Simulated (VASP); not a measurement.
Set up this calculation in VASP 6.6.1, as the native input.

| Property | Result |
| --- | --- |
| Task | relaxation of shape and atoms at fixed volume |
| Functional | PBE |
| Potentials or basis | VASP PAW PBE potentials, release 64 (Cm, P) |
| Cutoff | 600 eV |
| k mesh | 8 × 8 × 8 |
| Occupations | gaussian, width 0.05 eV |
| Spin | collinear spin |
| Starting moments | [7.53, 0.0] μB |
| Hubbard terms | Cm f U = 4.0 eV |
| Dipole correction | no |
| Further INCAR settings | ALGO = Normal; EDIFF = 1e-06; IBRION = 2; EDIFFG = -0.01; NSW = 60; ISIF = 4 |

The structure of CmP lies in POSCAR:

```
CmP
1.0
    3.9966604399      0.0000000000      0.0000000000
   -1.9983302200      3.4612094712      0.0000000000
    0.0000000000      0.0000000000      3.6296172969
Cm P
1 1
Direct
    0.0000000000      0.0000000000      0.0000000000
    0.6666666667      0.3333333333      0.5000000000
```

These files were run (other wordings do the same):

INCAR

```
PREC     = Accurate       # precision mode
ENCUT    = 600            # plane-wave cutoff, eV
EDIFF    = 1E-6           # SCF threshold, eV
ISMEAR   = 0              # smearing method
SIGMA    = 0.05           # smearing width, eV
LREAL    = False          # projectors in reciprocal space
LASPH    = True           # aspherical terms in the spheres
NELM     = 150            # most SCF steps
ALGO     = Normal         # electronic algorithm
ISIF     = 4              # what is computed and relaxed
LWAVE    = False          # write WAVECAR
LCHARG   = False          # write CHGCAR
ISPIN    = 2              # spin polarisation
MAGMOM   = 7.53 0         # initial moments
LORBIT   = 11             # projections on sites
LMAXMIX  = 6              # l up to which the mixer works
LDAU     = True           # DFT+U
LDAUTYPE = 2            
LDAUL    = 3 -1           # shell
LDAUU    = 4 0            # U, eV
LDAUJ    = 0 0          
LDAUPRINT= 1            
GGA      = PE             # functional
IBRION   = 2              # ionic algorithm
NSW      = 60             # ionic steps
EDIFFG   = -0.01          # ionic threshold
```

KPOINTS

```
regular mesh
0
Gamma
  8 8 8
```

Potentials or basis: VASP PAW PBE potentials, release 64 (Cm, P).

The run is started by

```sh
$ cat potpaw_PBE.64/Cm/POTCAR potpaw_PBE.64/P/POTCAR > POTCAR
$ mpirun -np 1 vasp_std > vasp.out
```

Results of the run:

- Pressure after relaxing: 0.0 GPa
- Band gap on the k mesh: zero (filled and empty bands overlap)
- Net moment: 7.03 μB per cell
- Site moments: Cm +6.92; P -0.11 μB
- Valence electrons inside the program's atomic spheres: Cm 16.14; P 2.55

Caveat: the magnetic or orbital state may not be the lowest; spin-orbit coupling is left out, which moves the levels of the heavy elements; the U is typed as a test and isn't derived for this compound.

Run time: 66 s on 1 thread of Intel(R) Xeon(R) 6975P-C (Granite Rapids) (shared host), peak memory 0.29 GiB.
